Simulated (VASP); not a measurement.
Te: single point with PBE

Crystal: Te.

```
CELL_PARAMETERS angstrom
4.52427 0.00000 0.00000
-2.26214 3.91813 0.00000
0.00000 0.00000 5.95081
ATOMIC_POSITIONS crystal
Te 0.26799 0.00000 0.33333
Te 0.00000 0.26799 0.66667
Te 0.73201 0.73201 0.00000
```

```json
{
  "Program": "VASP 6.6.1",
  "Task": "single point",
  "Functional": "PBE",
  "Potentials or basis": "VASP PAW PBE potentials, release 64 (Te)",
  "Cutoff": "500 eV",
  "k mesh": "9 × 9 × 6",
  "Occupations": "gaussian, width 0.02 eV",
  "Spin": "no spin polarisation"
}
```

```yaml
Pressure: 0.0 GPa
Largest_force: 0.008 eV/Å
Band_gap_on_the_k_mesh: 0.22 eV
```

Forces on the atoms (eV/Å):
```
Te   0.008  0.000  0.000
Te  -0.004  0.007  0.000
Te  -0.004 -0.007  0.000
```

Levels at points of the mesh, in eV from the valence-band top:
```tsv
k point	band 7	band 8	band 9	band 10	band 11	band 12
(0.00, 0.00, 0.00)	-1.61	-1.61	-0.79	1.00	1.00	1.55
(0.00, 0.00, 0.50)	-1.26	-1.01	-1.01	0.48	0.48	0.51
```

Run time: 62 s on 1 thread of Intel Xeon 8481C (shared host), peak memory 0.27 GiB.

Caveat: spin-orbit coupling is left out, which moves the levels of the heavy elements. A k mesh can miss the band edges.
